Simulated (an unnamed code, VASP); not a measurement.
# NaH in VASP and in the unnamed code

```
Na H
1.0
     2.93586    0.01344    0.01344
     0.01344    2.93586    0.01344
     0.01344    0.01344    2.93586
Na H
1 1
Direct
  0.00000 0.00000 0.00000
  0.50000 0.50000 0.50000
```

Change from the starting cell: epitaxial_111 strain -0.3%.

Alike in both runs: task single point; functional PBE; k mesh 8 × 8 × 8; occupations fermi-dirac, width 0.02 eV; no spin polarisation.

|  | VASP | unnamed code |
| --- | --- | --- |
| version | VASP 6.6.1 | unnamed code |
| potentials or method | VASP PAW PBE potentials, release 64 (Na_pv, H) | plane waves, PAW |
| plane-wave cutoff (eV) | 500 | 420 |
| valence electrons in the cell | 8 | 10 |

The unnamed code gave:

| Property | Result |
| --- | --- |
| gap on the k mesh at the Fermi level (eV) | 1.04 |
| pressure (GPa) | 0.7 |
| traceless stress, the component that is largest in VASP (GPa) | 0.05 |

Question: Estimate VASP's values.

Answer: gap on the k mesh at the Fermi level (eV): 1.03; pressure (GPa): 0.6; traceless stress, the component that is largest in VASP (GPa): 0.05.

With one functional, cell and mesh, what is left measures potentials, basis and numerics. VASP's potentials hold 8 valence electrons a cell and the unnamed code's 10, so a difference there can come from the potentials and not from the codes.

Cost of the runs:

- unnamed code: 1.9 s of wall time on 4 threads (processor not recorded), started by `dft run input.yaml --threads 4 --pin off --max-ram 3686MiB --backend cpu --events-out ev --progress --plain --runs-dir out`.

Each time is that of a single run on a shared host, so it is rough. A run may also have computed things that aren't shown. The unnamed code was a development build. These times show the scale of the cost.
